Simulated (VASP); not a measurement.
# CoPtO2 (R-3m) in VASP: single point with PBE

Aim: the single point of CoPtO2 with PBE.

Program: VASP 6.6.1. These are calculated values, not measurements. Logs are shortened: lines on timing, memory, paths and dates and some standing lists are left out, and cuts for length are marked.

## (1) The cell of the first run

The structure is trigonal, space group R-3m (No. 166). The conventional cell has a = 2.820 Å, b = 2.820 Å, c = 17.808 Å, α = 90.00°, β = 90.00°, γ = 120.00°. Co (site symmetry -3m) has 6 O at 1.90 Å within 2.5 Å. Within 2.6 Å of Pt (site symmetry -3m) lie 2 O at 2.00 Å. O (site symmetry 3m) has 3 Co at 1.90 Å and 1 Pt at 2.00 Å within 2.5 Å.

## (2) Single point, PBE

File INCAR:

```
SYSTEM = CoPtO2
ALGO = Normal
EDIFF = 1E-6
ENCUT = 520
GGA = PE
ISIF = 2
ISMEAR = 0
LASPH = .True.
LCHARG = .False.
LREAL = .False.
LWAVE = .False.
NBANDS = 24
NELM = 80
PREC = Accurate
SIGMA = 0.05
```

File KPOINTS:

```
k-points
0
Gamma
  14 14 14
  0 0 0
```

File POSCAR:

```
CoPtO2
1.0
    1.4100000000      0.8140638796      5.9360000000
   -1.4100000000      0.8140638796      5.9360000000
    0.0000000000     -1.6281277591      5.9360000000
Co Pt O
1 1 2
Direct
    0.5000000000      0.5000000000      0.5000000000
    0.0000000000      0.0000000000      0.0000000000
    0.8879154272      0.8879154272      0.8879154272
    0.1120845728      0.1120845728      0.1120845728
```

Potentials or basis: VASP PAW PBE potentials, release 64 (Co, Pt, O).

Launch:

```bash
cat potpaw_PBE.64/Co/POTCAR potpaw_PBE.64/Pt/POTCAR potpaw_PBE.64/O/POTCAR > POTCAR
mpirun -np 1 vasp_std > vasp.out
```

OUTCAR:

```text
SYSTEM = CoPtO2
   EDIFF = 1E-6
   ENCUT = 520
   GGA = PE
   ISIF = 2
   ISMEAR = 0
   LASPH = .True.
   LREAL = .False.
   NELM = 80
   PREC = Accurate

 ion  position               nearest neighbor table
   1  0.500  0.500  0.500-   4 1.90   4 1.90   3 1.90   3 1.90   4 1.90   3 1.90
   2  0.000  0.000  0.000-   3 2.00   4 2.00
   3  0.888  0.888  0.888-   1 1.90   1 1.90   1 1.90   2 2.00
   4  0.112  0.112  0.112-   1 1.90   1 1.90   1 1.90   2 2.00

  LATTYP: Found a trigonal (rhomboedric) cell.
 ALAT       =     6.1552332206
 COS(alpha) =     0.8950507848

  Lattice vectors:

 A1 = (   1.4100000000,   0.8140638796,   5.9360000000)
 A2 = (  -1.4100000000,   0.8140638796,   5.9360000000)
 A3 = (   0.0000000000,  -1.6281277591,   5.9360000000)

Analysis of symmetry for initial positions (statically):
=====================================================================
 Subroutine PRICEL returns:
 Original cell was already a primitive cell.

 Routine SETGRP: Setting up the symmetry group for a
 trigonal (rhombohedral) supercell.

 Subroutine GETGRP returns: Found 12 space group operations
 (whereof 12 operations were pure point group operations)
 out of a pool of 12 trial point group operations.

The static configuration has the point symmetry D_3d.

Analysis of symmetry for dynamics (positions and initial velocities):
=====================================================================
 Subroutine PRICEL returns:
 Original cell was already a primitive cell.

 Routine SETGRP: Setting up the symmetry group for a
 trigonal (rhombohedral) supercell.

 Subroutine GETGRP returns: Found 12 space group operations
 (whereof 12 operations were pure point group operations)
 out of a pool of 12 trial point group operations.

The dynamic configuration has the point symmetry D_3d.

 Subroutine INISYM returns: Found 12 space group operations
 (whereof 12 operations are pure point group operations),
 and found     1 'primitive' translations

----------------------------------------------------------------------------------------

                                     Primitive cell

  volume of cell :      40.8811

  direct lattice vectors                    reciprocal lattice vectors
     1.410000000  0.814063880  5.936000000     0.354609929  0.204734138  0.056154537
    -1.410000000  0.814063880  5.936000000    -0.354609929  0.204734138  0.056154537
     0.000000000 -1.628127759  5.936000000     0.000000000 -0.409468276  0.056154537

  length of vectors
     6.155233221  6.155233221  6.155233221     0.413300860  0.413300860  0.413300860

  position of ions in fractional coordinates (direct lattice)
     0.500000000  0.500000000  0.500000000
     0.000000000  0.000000000  0.000000000
     0.887915427  0.887915427  0.887915427
     0.112084573  0.112084573  0.112084573

  ion indices of the primitive-cell ions
   primitive index   ion index
                 1           1
                 2           2
                 3           3
                 4           4

----------------------------------------------------------------------------------------

 KPOINTS: k-points

Automatic generation of k-mesh.
 Grid dimensions read from file:
 generate k-points for:   14   14   14

 Generating k-lattice:

  Cartesian coordinates                     Fractional coordinates (reciprocal lattice)
     0.025329281  0.014623867  0.004011038     0.071428571  0.000000000 -0.000000000
    -0.025329281  0.014623867  0.004011038     0.000000000  0.071428571 -0.000000000
     0.000000000 -0.029247734  0.004011038     0.000000000  0.000000000  0.071428571

  Length of vectors
     0.029521490  0.029521490  0.029521490

  Shift w.r.t. Gamma in fractional coordinates (k-lattice)
     0.000000000  0.000000000  0.000000000

 Subroutine IBZKPT returns following result:
 ===========================================

 Found    288 irreducible k-points:

 Following reciprocal coordinates:
            Coordinates               Weight
  0.000000  0.000000  0.000000      1.000000
  0.071429  0.000000  0.000000      6.000000
  0.142857  0.000000  0.000000      6.000000
  0.214286  0.000000 -0.000000      6.000000
  0.285714  0.000000  0.000000      6.000000
  0.357143  0.000000  0.000000      6.000000
[... 16 lines left out ...]
  0.214286  0.142857  0.000000     12.000000
  0.285714  0.142857  0.000000     12.000000
 [... further k-points ...]
   k-points           NKPTS =    288   k-points in BZ     NKDIM =    288   number of bands    NBANDS=     24
   number of dos      NEDOS =    301   number of ions     NIONS =      4
   total plane-waves  NPLWV = 110592
   dimension x,y,z NGX =    48 NGY =   48 NGZ =   48
   dimension x,y,z NGXF=    96 NGYF=   96 NGZF=   96
   ions per type =               1   1   2
   NGX,Y,Z   is equivalent  to a cutoff of  12.96, 12.96, 12.96 a.u.
   NGXF,Y,Z  is equivalent  to a cutoff of  25.93, 25.93, 25.93 a.u.
 SYSTEM =  CoPtO2
   PREC   = accura    normal or accurate (medium, high low for compatibility)
   ISTART =      0    job   : 0-new  1-cont  2-samecut
   ICHARG =      2    charge: 1-file 2-atom 10-const
   ISPIN  =      1    spin polarized calculation?
   LNONCOLLINEAR =      F non collinear calculations
   LSORBIT =      F    spin-orbit coupling
   LASPH  =      T    aspherical Exc in radial PAW
   ENCUT  =  520.0 eV  38.22 Ry    6.18 a.u.  11.44 11.44 11.44*2*pi/ulx,y,z
   NELM   =     80;   NELMIN=  2; NELMDL= -5     # of ELM steps
   EDIFF  = 0.1E-05   stopping-criterion for ELM
   LREAL  =      F    real-space projection
   EDIFFG = 0.1E-04   stopping-criterion for IOM
   NSW    =      0    number of steps for IOM
   IBRION =     -1    ionic relax: 0-MD 1-quasi-New 2-CG
   NFREE  =      0    steps in history (QN), initial steepest desc. (CG)
   ISIF   =      2    stress and relaxation
   ISYM   =      2    0-nonsym 1-usesym 2-fastsym
   POTIM  = 0.5000    time-step for ionic-motion
   TEBEG  =    0.0;   TEEND  =   0.0 temperature during run
   PSTRESS=    0.0 pullay stress
   NELECT =      31.0000    total number of electrons
   NUPDOWN=      -1.0000    fix difference up-down
   EMIN   =  10.00;   EMAX   =-10.00  energy-range for DOS
   EFERMI =   0.00;   METHOD = LEGACY
   ISMEAR =     0;   SIGMA  =   0.05  broadening in eV -4-tet -1-fermi 0-gaus
   EFERMI_NEDOS =   21; number of points for ismear=-14 and -15
   IALGO  =     38    algorithm
   IMIX   =      4    mixing-type and parameters
     AMIX     =   0.40;   BMIX     =  1.00
     AMIX_MAG =   1.60;   BMIX_MAG =  1.00
  volume/ion in A,a.u.               =      10.22        68.97
  Fermi-wavevector in a.u.,A,eV,Ry     =   1.492867  2.821110 30.322654  2.228652
  Thomas-Fermi vector in A             =   2.605340
   LORBIT       =      0    0 simple, 1 ext, 2 COOP (PROOUT), +10 PAW based schemes
   GGA     = PE    functional components
   LHFCALC =     F    Hartree Fock is set to
   AEXX    =    0.0000 exact exchange contribution
   IVDW    =     0    specifies the selected vdW correction
   LEPSILON=     F    determine dielectric tensor
   LRPA    =     F    only Hartree local field effects (RPA)
 non-spin polarized calculation
 Gauss-broadening in eV      SIGMA  =   0.05
  energy-cutoff  :      520.00
  volume of cell :       40.88
 maximum number of plane-waves:      1118
 NGX is ok and might be reduce to    48
   NGX = 23   NGY = 23   NGZ = 23

 number of electron      30.9999998 magnetization

 Free energy of the ion-electron system (eV)
  ---------------------------------------------------
  ext. energy  EPLUGINS =         0.00000000
  ---------------------------------------------------
  free energy    TOTEN  =       -26.42535787 eV

  energy without entropy =      -26.42410782  energy(sigma->0) =      -26.42473284

 E-fermi :   8.9747     XC(G=0): -12.7073

 val. band max:        8.9619345478   @ k =  -0.4286   0.5000   0.1429
 cond. band min:       8.9767297669   @ k =  -0.2143  -0.2857   0.1429
 fundamental gap:      0.0147952192
 Fermi energy:         8.9746969208

 k-point     1 :       0.0000    0.0000    0.0000
  band No.  band energies     occupation
      1     -12.8220      2.00000
      2     -10.9214      2.00000
      3      -0.8971      2.00000
      4       1.6773      2.00000
      5       2.2906      2.00000
      6       2.2906      2.00000
[... 16 lines left out ...]
     23      24.4430      0.00000
     24      26.2642      0.00000

 k-point     2 :       0.0714    0.0000    0.0000
  band No.  band energies     occupation
      1     -12.7623      2.00000
      2     -10.9155      2.00000
      3      -0.8193      2.00000
      4       1.8243      2.00000
      5       2.1056      2.00000
      6       2.3188      2.00000
[... 16 lines left out ...]
     23      24.5793      0.00000
     24      25.5949      0.00000

 k-point     3 :       0.1429    0.0000    0.0000
  band No.  band energies     occupation
      1     -12.5902      2.00000
      2     -10.9005      2.00000
      3      -0.6026      2.00000
      4       1.7200      2.00000
      5       2.2199      2.00000
      6       2.3980      2.00000
[... 16 lines left out ...]
     23      24.2940      0.00000
     24      24.5520      0.00000

 k-point     4 :       0.2143    0.0000   -0.0000
  band No.  band energies     occupation
      1     -12.3270      2.00000
      2     -10.8833      2.00000
      3      -0.2920      2.00000
      4       1.3386      2.00000
      5       2.5131      2.00000
      6       2.5826      2.00000
[... 16 lines left out ...]
     23      23.1351      0.00000
     24      23.3637      0.00000

 k-point     5 :       0.2857    0.0000    0.0000
  band No.  band energies     occupation
      1     -12.0087      2.00000
      2     -10.8751      2.00000
      3       0.0454      2.00000
      4       1.0347      2.00000
      5       2.3185      2.00000
      6       2.6432      2.00000
[... 451 lines left out ...]
 k-point    22 :       0.1429    0.1429    0.0000
  band No.  band energies     occupation
      1     -12.5782      2.00000
      2     -10.9202      2.00000
      3      -0.5496      2.00000
      4       1.7189      2.00000
      5       2.2425      2.00000
      6       2.3920      2.00000
[... 16 lines left out ...]
     23      24.2345      0.00000
     24      24.5425      0.00000

 k-point    23 :       0.2143    0.1429    0.0000
  band No.  band energies     occupation
      1     -12.4115      2.00000
      2     -10.9156      2.00000
      3      -0.3402      2.00000
      4       1.4934      2.00000
      5       2.4097      2.00000
      6       2.5698      2.00000
[... 16 lines left out ...]
     23      23.5055      0.00000
     24      24.0154      0.00000

 k-point    24 :       0.2857    0.1429    0.0000
  band No.  band energies     occupation
      1     -12.1611      2.00000
      2     -10.9076      2.00000
      3      -0.0594      2.00000
      4       1.2778      2.00000
      5       2.3603      2.00000
      6       2.7545      2.00000
[... 16 lines left out ...]
     23      22.7383      0.00000
     24      23.2939      0.00000

 [... further k-points ...]
[... 5 lines left out ...]
  --------------------------------------------------------------------------------------
  -------------------------------------------------------------------------------------
  Total        1.8121865      1.8121865      2.0317219     -0.0000000      0.0000000      0.0000000
  in kB       71.0216464     71.0216464     79.6254889     -0.0000000      0.0000000      0.0000000
  external PRESSURE =      73.8895939 kB  Pullay stress =       0.0000000 kB

 VOLUME and BASIS-vectors are now :
 -----------------------------------------------------------------------------
  energy-cutoff  :      520.00
  volume of cell :       40.88
      direct lattice vectors                 reciprocal lattice vectors
     1.410000000  0.814063880  5.936000000     0.354609929  0.204734138  0.056154537
    -1.410000000  0.814063880  5.936000000    -0.354609929  0.204734138  0.056154537
     0.000000000 -1.628127759  5.936000000     0.000000000 -0.409468276  0.056154537

 POSITION                                       TOTAL-FORCE (eV/Angst)
 -----------------------------------------------------------------------------------
      0.00000      0.00000      8.90400        -0.000000      0.000000      0.000000
      0.00000      0.00000      0.00000         0.000000      0.000000      0.000000
      0.00000      0.00000     15.81200         0.000000      0.000000      0.014089
      0.00000      0.00000      1.99600         0.000000     -0.000000     -0.014089
 -----------------------------------------------------------------------------------
    total drift:                               -0.000000      0.000000     -0.000000

  FREE ENERGIE OF THE ION-ELECTRON SYSTEM (eV)
  ---------------------------------------------------
  free  energy   TOTEN  =       -26.4253578693 eV

  energy  without entropy=      -26.4241078191  energy(sigma->0) =      -26.42473284
```

It took 35 min on 1 thread of AMD EPYC 7R13, shared host; peak memory 0.52 GiB.

What came out:

| Quantity | Value |
| --- | --- |
| Free energy | -26.4254 eV |
| Pressure | 7.4 GPa |
| Largest force | 0.014 eV/Å |

Forces in eV/Å, atoms in the order of the input:
```
Co   0.000  0.000  0.000
Pt   0.000  0.000  0.000
O    0.000  0.000  0.014
O    0.000  0.000 -0.014
```

Caveat: spin-orbit coupling is left out, which moves the levels of the heavy elements; an odd number of electrons without spin polarisation forces a metal; a magnetic or distorted state may lie lower; the run has no spin polarisation; semilocal functionals often make such compounds metallic where correlation or magnetic order opens a gap, which also shifts bond lengths. With open d or f shells a metallic result of PBE can be an artefact of self-interaction; +U or a hybrid may open a gap.
